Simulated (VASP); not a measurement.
# HfCS2O in VASP: further runs

Runs on HfCS2O. Level: PBE+D3(BJ). Tasks: single point.

Everything below comes from runs of VASP 6.6.1. Logs are shortened: lines on timing, memory, paths and dates and some standing lists are left out, and cuts for length are marked.

## 1. The cell of the first run

The cell holds a slab with vacuum, 5 atoms: a = 3.513 Å, b = 3.513 Å, c = 22.090 Å, α = 90.00°, β = 90.00°, γ = 120.00°.

## 2. Single point, PBE+D3(BJ)

The input, INCAR:

```
PREC = Accurate ; ENCUT = 520
EDIFF = 1E-6 ; ISMEAR = 0
SIGMA = 0.05 ; LREAL = F
LASPH = T ; NELM = 120
ALGO = Normal ; ISIF = 2
LWAVE = F ; LCHARG = F
LDIPOL = T ; IDIPOL = 3
DIPOL = 0.5 0.5 0.354 ; GGA = PE
IVDW = 12 ; NBANDS = 24
GGA_COMPAT = F ; NELMDL = -8
```

The input, KPOINTS:

```
Automatic mesh
0
Gamma
  9 9 1
```

The input, POSCAR:

```
HfCS2O
1.0
    3.5128933307      0.0000000000      0.0000000000
   -1.7564466654      3.0422548652      0.0000000000
    0.0000000000      0.0000000000     22.0900026297
Hf S O C
1 2 1 1
Direct
    0.0000000000      0.0000000000      0.2521503238
    0.3333333333      0.6666666667      0.3232232585
    0.3333333333      0.6666666667      0.1810773890
    0.3333333333      0.6666666667      0.4816659739
    0.3333333333      0.6666666667      0.5337257232
```

Potentials or basis: VASP PAW PBE potentials, release 64 (Hf_pv, S, O, C).

Started as:

```sh
$ cat potpaw_PBE.64/Hf_pv/POTCAR potpaw_PBE.64/S/POTCAR potpaw_PBE.64/O/POTCAR potpaw_PBE.64/C/POTCAR > POTCAR
$ mpirun -np 1 vasp_std > vasp.out
```

OUTCAR:

```text
PREC = Accurate
   ENCUT = 520
   EDIFF = 1E-6
   ISMEAR = 0
   LREAL = F
   LASPH = T
   NELM = 120
   ISIF = 2
   GGA = PE
   IVDW = 12
   NELMDL = -8
 IVDW          = 12

 ion  position               nearest neighbor table
   1  0.000  0.000  0.252-   2 2.56   2 2.56   2 2.56   3 2.56   3 2.56   3 2.56
   2  0.333  0.667  0.323-   1 2.56   1 2.56   1 2.56
   3  0.333  0.667  0.181-   1 2.56   1 2.56   1 2.56
   4  0.333  0.667  0.482-   5 1.15
   5  0.333  0.667  0.534-   4 1.15

  LATTYP: Found a hexagonal cell.
 ALAT       =     3.5128933307
 C/A-ratio  =     6.2882645586

  Lattice vectors:

 A1 = (   3.5128933307,   0.0000000000,   0.0000000000)
 A2 = (  -1.7564466654,   3.0422548652,   0.0000000000)
 A3 = (   0.0000000000,   0.0000000000,  22.0900026297)

Analysis of symmetry for initial positions (statically):
=====================================================================
 Subroutine PRICEL returns:
 Original cell was already a primitive cell.

 Routine SETGRP: Setting up the symmetry group for a
 hexagonal supercell.

 Subroutine GETGRP returns: Found  6 space group operations
 (whereof  6 operations were pure point group operations)
 out of a pool of 24 trial point group operations.

The static configuration has the point symmetry C_3v.

Analysis of symmetry for dynamics (positions and initial velocities):
=====================================================================
 Subroutine PRICEL returns:
 Original cell was already a primitive cell.

 Routine SETGRP: Setting up the symmetry group for a
 hexagonal supercell.

 Subroutine GETGRP returns: Found  6 space group operations
 (whereof  6 operations were pure point group operations)
 out of a pool of 24 trial point group operations.

The dynamic configuration has the point symmetry C_3v.

 Subroutine INISYM returns: Found  6 space group operations
 (whereof  6 operations are pure point group operations),
 and found     1 'primitive' translations

----------------------------------------------------------------------------------------

                                     Primitive cell

  volume of cell :     236.0784

  direct lattice vectors                    reciprocal lattice vectors
     3.512893331  0.000000000  0.000000000     0.284665632  0.164351779  0.000000000
    -1.756446665  3.042254865  0.000000000     0.000000000  0.328703558  0.000000000
     0.000000000  0.000000000 22.090002630     0.000000000  0.000000000  0.045269347

  length of vectors
     3.512893331  3.512893331 22.090002630     0.328703558  0.328703558  0.045269347

  position of ions in fractional coordinates (direct lattice)
     0.000000000  0.000000000  0.252150324
     0.333333333  0.666666667  0.323223259
     0.333333333  0.666666667  0.181077389
     0.333333333  0.666666667  0.481665974
     0.333333333  0.666666667  0.533725723

  ion indices of the primitive-cell ions
   primitive index   ion index
                 1           1
                 2           2
                 3           3
                 4           4
                 5           5

----------------------------------------------------------------------------------------

 KPOINTS: Automatic mesh

Automatic generation of k-mesh.
 Grid dimensions read from file:
 generate k-points for:    9    9    1

 Generating k-lattice:

  Cartesian coordinates                     Fractional coordinates (reciprocal lattice)
     0.031629515  0.018261309  0.000000000     0.111111111  0.000000000  0.000000000
     0.000000000  0.036522618  0.000000000     0.000000000  0.111111111  0.000000000
     0.000000000  0.000000000  0.045269347     0.000000000  0.000000000  1.000000000

  Length of vectors
     0.036522618  0.036522618  0.045269347

  Shift w.r.t. Gamma in fractional coordinates (k-lattice)
     0.000000000  0.000000000  0.000000000

 Subroutine IBZKPT returns following result:
 ===========================================

 Found     12 irreducible k-points:

 Following reciprocal coordinates:
            Coordinates               Weight
  0.000000  0.000000  0.000000      1.000000
  0.111111  0.000000  0.000000      6.000000
  0.222222  0.000000  0.000000      6.000000
  0.333333  0.000000  0.000000      6.000000
  0.444444  0.000000  0.000000      6.000000
  0.111111  0.111111  0.000000      6.000000
  0.222222  0.111111  0.000000     12.000000
  0.333333  0.111111  0.000000     12.000000
  0.444444  0.111111  0.000000      6.000000
  0.222222  0.222222  0.000000      6.000000
  0.333333  0.222222  0.000000     12.000000
  0.333333  0.333333  0.000000      2.000000
   k-points           NKPTS =     12   k-points in BZ     NKDIM =     12   number of bands    NBANDS=     24
   number of dos      NEDOS =    301   number of ions     NIONS =      5
   total plane-waves  NPLWV = 131712
   dimension x,y,z NGX =    28 NGY =   28 NGZ =  168
   dimension x,y,z NGXF=    56 NGYF=   56 NGZF=  336
   ions per type =               1   2   1   1
   NGX,Y,Z   is equivalent  to a cutoff of  13.25, 13.25, 12.64 a.u.
   NGXF,Y,Z  is equivalent  to a cutoff of  26.50, 26.50, 25.29 a.u.
 SYSTEM =  unknown system
   PREC   = accura    normal or accurate (medium, high low for compatibility)
   ISTART =      0    job   : 0-new  1-cont  2-samecut
   ICHARG =      2    charge: 1-file 2-atom 10-const
   ISPIN  =      1    spin polarized calculation?
   LNONCOLLINEAR =      F non collinear calculations
   LSORBIT =      F    spin-orbit coupling
   LASPH  =      T    aspherical Exc in radial PAW
   ENCUT  =  520.0 eV  38.22 Ry    6.18 a.u.   6.53  6.53 41.07*2*pi/ulx,y,z
   NELM   =    120;   NELMIN=  2; NELMDL= -8     # of ELM steps
   EDIFF  = 0.1E-05   stopping-criterion for ELM
   LREAL  =      F    real-space projection
   EDIFFG = 0.1E-04   stopping-criterion for IOM
   NSW    =      0    number of steps for IOM
   IBRION =     -1    ionic relax: 0-MD 1-quasi-New 2-CG
   NFREE  =      0    steps in history (QN), initial steepest desc. (CG)
   ISIF   =      2    stress and relaxation
   ISYM   =      2    0-nonsym 1-usesym 2-fastsym
   POTIM  = 0.5000    time-step for ionic-motion
   TEBEG  =    0.0;   TEEND  =   0.0 temperature during run
   PSTRESS=    0.0 pullay stress
   NELECT =      32.0000    total number of electrons
   NUPDOWN=      -1.0000    fix difference up-down
   EMIN   =  10.00;   EMAX   =-10.00  energy-range for DOS
   EFERMI =   0.00;   METHOD = LEGACY
   ISMEAR =     0;   SIGMA  =   0.05  broadening in eV -4-tet -1-fermi 0-gaus
   EFERMI_NEDOS =   21; number of points for ismear=-14 and -15
   IALGO  =     38    algorithm
   IMIX   =      4    mixing-type and parameters
     AMIX     =   0.40;   BMIX     =  1.00
     AMIX_MAG =   1.60;   BMIX_MAG =  1.00
  volume/ion in A,a.u.               =      47.22       318.63
  Fermi-wavevector in a.u.,A,eV,Ry     =   0.840955  1.589174  9.622111  0.707205
  Thomas-Fermi vector in A             =   1.955421
   LORBIT       =      0    0 simple, 1 ext, 2 COOP (PROOUT), +10 PAW based schemes
   GGA     = PE    functional components
   LHFCALC =     F    Hartree Fock is set to
   AEXX    =    0.0000 exact exchange contribution
   IVDW    =    12    specifies the selected vdW correction
   LEPSILON=     F    determine dielectric tensor
   LRPA    =     F    only Hartree local field effects (RPA)
 non-spin polarized calculation
 Gauss-broadening in eV      SIGMA  =   0.05
  energy-cutoff  :      520.00
  volume of cell :      236.08
 maximum number of plane-waves:      6479
 NGX is ok and might be reduce to    28
   NGX = 13   NGY = 13   NGZ = 83

 dipolmoment           0.000000      0.000000     -0.000469 electrons x Angstroem

 number of electron      31.9999997 magnetization

 dipolmoment           0.000000      0.000000      0.017254 electrons x Angstroem

 Free energy of the ion-electron system (eV)
  ---------------------------------------------------
  ext. energy  EPLUGINS =         0.00000000
  ---------------------------------------------------
  free energy    TOTEN  =       -37.01645604 eV

  energy without entropy =      -37.01645604  energy(sigma->0) =      -37.01645604

 E-fermi :  -3.2248     XC(G=0):  -4.3885

 val. band max:       -3.4461714187   @ k =   0.1111   0.1111   0.0000
 cond. band min:      -2.3513096194   @ k =   0.4444   0.0000   0.0000
 fundamental gap:      1.0948617994
 Fermi energy:        -3.2247786900

 k-point     1 :       0.0000    0.0000    0.0000
  band No.  band energies     occupation
      1     -33.5879      2.00000
      2     -33.5657      2.00000
      3     -33.5657      2.00000
      4     -26.2477      2.00000
      5     -16.0420      2.00000
      6     -14.6308      2.00000
[... 16 lines left out ...]
     23       1.7100      0.00000
     24       1.7100      0.00000

 k-point     2 :       0.1111    0.0000    0.0000
  band No.  band energies     occupation
      1     -33.5964      2.00000
      2     -33.5819      2.00000
      3     -33.5726      2.00000
      4     -26.2390      2.00000
      5     -15.9033      2.00000
      6     -14.5975      2.00000
[... 16 lines left out ...]
     23       1.6668      0.00000
     24       2.0329      0.00000

 k-point     3 :       0.2222    0.0000    0.0000
  band No.  band energies     occupation
      1     -33.6733      2.00000
      2     -33.5902      2.00000
      3     -33.5666      2.00000
      4     -26.2170      2.00000
      5     -15.5357      2.00000
      6     -14.5091      2.00000
[... 16 lines left out ...]
     23       1.9645      0.00000
     24       3.4007      0.00000

 k-point     4 :       0.3333    0.0000    0.0000
  band No.  band energies     occupation
      1     -33.7591      2.00000
      2     -33.6100      2.00000
      3     -33.5492      2.00000
      4     -26.1919      2.00000
      5     -15.0803      2.00000
      6     -14.4004      2.00000
[... 16 lines left out ...]
     23       2.6011      0.00000
     24       3.8744      0.00000

 k-point     5 :       0.4444    0.0000    0.0000
  band No.  band energies     occupation
      1     -33.8142      2.00000
      2     -33.6229      2.00000
      3     -33.5377      2.00000
      4     -26.1753      2.00000
      5     -14.7538      2.00000
      6     -14.3240      2.00000
[... 16 lines left out ...]
     23       2.9294      0.00000
     24       3.0265      0.00000

 k-point     6 :       0.1111    0.1111    0.0000
  band No.  band energies     occupation
      1     -33.6475      2.00000
      2     -33.5876      2.00000
      3     -33.5712      2.00000
      4     -26.2236      2.00000
      5     -15.6498      2.00000
      6     -14.5363      2.00000
[... 16 lines left out ...]
     23       1.8340      0.00000
     24       3.1090      0.00000

 k-point     7 :       0.2222    0.1111    0.0000
  band No.  band energies     occupation
      1     -33.7225      2.00000
      2     -33.6125      2.00000
      3     -33.5549      2.00000
      4     -26.2001      2.00000
      5     -15.2350      2.00000
      6     -14.4355      2.00000
[... 16 lines left out ...]
     23       2.5200      0.00000
     24       4.1324      0.00000

 k-point     8 :       0.3333    0.1111    0.0000
  band No.  band energies     occupation
      1     -33.7871      2.00000
      2     -33.6347      2.00000
      3     -33.5404      2.00000
      4     -26.1793      2.00000
      5     -14.8359      2.00000
      6     -14.3387      2.00000
[... 16 lines left out ...]
     23       2.8092      0.00000
     24       3.8148      0.00000

 k-point     9 :       0.4444    0.1111    0.0000
  band No.  band energies     occupation
      1     -33.8122      2.00000
      2     -33.6435      2.00000
      3     -33.5347      2.00000
      4     -26.1711      2.00000
      5     -14.6668      2.00000
      6     -14.2980      2.00000
[... 16 lines left out ...]
     23       2.7188      0.00000
     24       3.1642      0.00000

 k-point    10 :       0.2222    0.2222    0.0000
  band No.  band energies     occupation
      1     -33.7642      2.00000
      2     -33.6518      2.00000
      3     -33.5415      2.00000
      4     -26.1808      2.00000
      5     -14.8694      2.00000
      6     -14.3425      2.00000
[... 16 lines left out ...]
     23       2.9633      0.00000
     24       4.5444      0.00000

 k-point    11 :       0.3333    0.2222    0.0000
  band No.  band energies     occupation
      1     -33.7843      2.00000
      2     -33.6843      2.00000
      3     -33.5327      2.00000
      4     -26.1682      2.00000
      5     -14.6147      2.00000
      6     -14.2753      2.00000
[... 16 lines left out ...]
     23       3.0023      0.00000
     24       4.0525      0.00000

 k-point    12 :       0.3333    0.3333    0.0000
  band No.  band energies     occupation
      1     -33.7612      2.00000
      2     -33.7260      2.00000
      3     -33.5297      2.00000
      4     -26.1638      2.00000
      5     -14.5262      2.00000
      6     -14.2476      2.00000
[... 16 lines left out ...]
     23       3.3008      0.00000
     24       4.5246      0.00000

------------------------ aborting loop because EDIFF is reached ----------------------------------------

 vacuum level on the upper side and lower side of the slab       (xc-potential included)         0.074        -0.234

 Edisp (eV)   -0.85553

 E8    (eV) :    -0.3641

  FORCE on cell =-STRESS in cart. coord.  units (eV):
  Direction    XX          YY          ZZ          XY          YZ          ZX
  --------------------------------------------------------------------------------------
  -------------------------------------------------------------------------------------
  Total      -0.20348    -0.20348    -1.10443     0.00000    -0.00000     0.00000
  in kB      -1.38097    -1.38097    -7.49534     0.00000    -0.00000     0.00000
  external pressure =       -3.42 kB  Pullay stress =        0.00 kB

 VOLUME and BASIS-vectors are now :
 -----------------------------------------------------------------------------
  energy-cutoff  :      520.00
  volume of cell :      236.08
      direct lattice vectors                 reciprocal lattice vectors
     3.512893331  0.000000000  0.000000000     0.284665632  0.164351779  0.000000000
    -1.756446665  3.042254865  0.000000000     0.000000000  0.328703558  0.000000000
     0.000000000  0.000000000 22.090002630     0.000000000  0.000000000  0.045269347

 POSITION                                       TOTAL-FORCE (eV/Angst)
 -----------------------------------------------------------------------------------
      0.00000      0.00000      5.57000         0.000000     -0.000000      0.010694
     -0.00000      2.02817      7.14000         0.000000      0.000000     -0.082360
     -0.00000      2.02817      4.00000         0.000000      0.000000      0.063792
     -0.00000      2.02817     10.64000        -0.000000      0.000000      0.736695
     -0.00000      2.02817     11.79000         0.000000      0.000000     -0.728821
 -----------------------------------------------------------------------------------
    total drift:                                0.000001     -0.000000      0.000343

  FREE ENERGIE OF THE ION-ELECTRON SYSTEM (eV)
  ---------------------------------------------------
  free  energy   TOTEN  =       -37.8719885878 eV

  energy  without entropy=      -37.8719885878  energy(sigma->0) =      -37.87198859

 vacuum level on the upper side and lower side of the slab         3.722         3.386
```

Wall time 4 min (1 thread of Intel Xeon 8259CL, shared host); peak memory 0.4 GiB.

What came out:

```yaml
Free_energy: -37.8720 eV
Largest_force: 0.737 eV/Å
Band_gap_on_the_k_mesh: 1.09 eV (least direct gap 1.42 eV)
Dispersion_energy_per_atom: -0.171 eV
```

Forces in eV/Å, atoms in the order of the input:
```
Hf   0.000  0.000  0.011
S    0.000  0.000 -0.082
S    0.000  0.000  0.064
O    0.000  0.000  0.737
C    0.000  0.000 -0.729
```

Caveat: spin-orbit coupling is left out, which moves the levels of the heavy elements.

## 3. Single point, PBE+D3(BJ)

The input, INCAR:

```
PREC = Accurate
ENCUT = 520
EDIFF = 1E-6
ISMEAR = 0
SIGMA = 0.05
LREAL = False
LASPH = True
NELM = 120
ALGO = Normal
ISIF = 2
LWAVE = False
LCHARG = False
LDIPOL = True
IDIPOL = 3
DIPOL = 0.5 0.5 0.354
GGA = PE
IVDW = 12
NBANDS = 24
GGA_COMPAT = False
NELMDL = -8
```

The input, KPOINTS:

```
regular mesh
0
Gamma
  9 9 1
```

Edit POSCAR of step 2 so:

```diff
@@ -11,3 +11,3 @@
     0.3333333333      0.6666666667      0.1810773890
-    0.3333333333      0.6666666667      0.4816659739
-    0.3333333333      0.6666666667      0.5337257232
+    0.6666666667      1.3333333333      0.4816659739
+    0.6666666667      1.3333333333      0.5337257232
```

Potentials or basis: VASP PAW PBE potentials, release 64 (Hf_pv, S, O, C).

Started as:

```sh
$ cat potpaw_PBE.64/Hf_pv/POTCAR potpaw_PBE.64/S/POTCAR potpaw_PBE.64/O/POTCAR potpaw_PBE.64/C/POTCAR > POTCAR
$ mpirun -np 1 vasp_std > vasp.out
```

Run time: 3.7 min. Hardware: 1 thread of Intel Xeon 8259CL, shared host; peak memory 0.41 GiB.

Results (log left out):

- Free energy: -37.8842 eV
- Largest force: 0.736 eV/Å
- Band gap on the k mesh: 1.10 eV (least direct gap 1.43 eV)
- Dispersion energy per atom: -0.171 eV

Forces in eV/Å, atoms in the order of the input:
```
Hf   0.000  0.000  0.016
S    0.000  0.000 -0.044
S    0.000  0.000  0.069
O    0.000  0.000  0.696
C    0.000  0.000 -0.736
```

Levels at points of the mesh, in eV from the valence-band top:
```
           k point  band 14  band 15  band 16  band 17  band 18  band 19
(0.00, 0.00, 0.00)    -0.37    -0.37    -0.32     2.78     4.37     4.37
```

Caveat: spin-orbit coupling is left out, which moves the levels of the heavy elements.

## 4. Single point, PBE+D3(BJ)

The input, INCAR:

```
PREC     = Accurate       # precision mode
ENCUT    = 520            # plane-wave cutoff, eV
EDIFF    = 1E-6           # SCF threshold, eV
ISMEAR   = 0              # smearing method
SIGMA    = 0.05           # smearing width, eV
LREAL    = F              # projectors in reciprocal space
LASPH    = T              # aspherical terms in the spheres
NELM     = 120            # most SCF steps
ALGO     = Normal         # electronic algorithm
ISIF     = 2              # what is computed and relaxed
LWAVE    = F              # write WAVECAR
LCHARG   = T              # write CHGCAR
LDIPOL   = T            
IDIPOL   = 3            
DIPOL    = 0.5 0.5 0.354
GGA      = PE             # functional
IVDW     = 12             # dispersion correction
LELF     = T              # ELF
LVHAR    = T            
LVACPOTAV= T            
NBANDS   = 24             # bands
GGA_COMPAT= F            
NELMDL   = -8
```

KPOINTS is that of step 3.

Edit POSCAR of step 3 so:

```diff
@@ -11,3 +11,3 @@
     0.3333333333      0.6666666667      0.1810773890
-    0.6666666667      1.3333333333      0.4816659739
-    0.6666666667      1.3333333333      0.5337257232
+    1.0000000000      1.0000000000      0.4816659739
+    1.0000000000      1.0000000000      0.5337257232
```

Started as:

```sh
$ cat potpaw_PBE.64/Hf_pv/POTCAR potpaw_PBE.64/S/POTCAR potpaw_PBE.64/O/POTCAR potpaw_PBE.64/C/POTCAR > POTCAR
$ mpirun -np 1 vasp_std > vasp.out
```

Run time: 3.3 min. Hardware: 1 thread of Intel Xeon 8259CL, shared host; peak memory 0.41 GiB.

Results (log left out):

| Quantity | Value |
| --- | --- |
| Free energy | -37.8843 eV |
| Largest force | 0.736 eV/Å |
| Band gap on the k mesh | 1.10 eV (least direct gap 1.43 eV) |
| Dispersion energy per atom | -0.171 eV |

Forces on the atoms (eV/Å):
```
Hf   0.000  0.000  0.015
S    0.000  0.000 -0.044
S    0.000  0.000  0.070
O    0.000  0.000  0.696
C    0.000  0.000 -0.736
```

Levels at points of the mesh, in eV from the valence-band top:
```tsv
k point	band 13	band 14	band 15	band 16	band 17	band 18	band 19	band 20
(0.00, 0.00, 0.00)	-1.38	-0.37	-0.37	-0.32	2.78	4.37	4.37	4.38
```

Caveat: spin-orbit coupling is left out, which moves the levels of the heavy elements.

(Continued in part 2 of 2.)
